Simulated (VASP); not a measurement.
Here is a VASP 6.6.1 calculation.

The input INCAR:

```
PREC = Accurate
ENCUT = 520
EDIFF = 1E-6
ISMEAR = -1
SIGMA = 0.1
LREAL = F
LASPH = T
NELM = 80
ALGO = Normal
ISIF = 2
LWAVE = F
LCHARG = T
GGA = PE
LELF = T
LVHAR = T
NBANDS = 45
```

Contents of KPOINTS:

```
Automatic mesh
0
Gamma
  9 9 4
```

The input POSCAR:

```
FeSbF3
1.0
    3.2662010000      0.0000000000      0.0000000000
    1.6331010000     -5.3133260000      0.0000000000
    0.0000000000      0.0000000000     -7.7641170000
Sb Fe F
2 2 6
Direct
    0.7457000000      0.5086000000      0.7500000000
    0.2543000000      0.4914000000      0.2500000000
    0.0000000000      0.0000000000      0.0000000000
    0.0000000000      0.0000000000      0.5000000000
    0.0842000000      0.8316000000      0.7500000000
    0.9158000000      0.1684000000      0.2500000000
    0.6278000000      0.7444000000      0.0563000000
    0.3722000000      0.2556000000      0.5563000000
    0.3722000000      0.2556000000      0.9437000000
    0.6278000000      0.7444000000      0.4437000000
```

Potentials or basis: VASP PAW PBE potentials, release 64 (Sb, Fe, F).

The run is started by

```bash
$ cat potpaw_PBE.64/Sb/POTCAR potpaw_PBE.64/Fe/POTCAR potpaw_PBE.64/F/POTCAR > POTCAR
$ mpirun -np 1 vasp_std > vasp.out
```

What does it give for the band gap on the k mesh?

Zero (bands 34 and 35 overlap by 0.22 eV).

Estimate the largest force.

1.807 eV/Å.

Forces on the atoms (eV/Å):
```
Sb   0.000  1.121  0.000
Sb   0.000 -1.121  0.000
Fe   0.000  0.000  0.000
Fe   0.000  0.000  0.000
F    0.000 -1.807  0.000
F    0.000  1.807  0.000
F    0.000 -1.253  0.864
F    0.000  1.253  0.864
F    0.000  1.253 -0.864
F    0.000 -1.253 -0.864
```

Caveat: spin-orbit coupling is left out, which moves the levels of the heavy elements; the run has no spin polarisation; semilocal functionals often make such compounds metallic where correlation or magnetic order opens a gap, which also shifts bond lengths; forces of over 1 eV/Å act on the atoms, so gaps and moduli don't describe the material at rest. With open d or f shells a metallic result of PBE can be an artefact of self-interaction; +U or a hybrid may open a gap.

Timing: the PBE single point behind this (10 atoms in its input) needed 5.6 min of wall time on one MPI rank of Intel Xeon Platinum 8488C (Sapphire Rapids). The host was shared with other jobs.
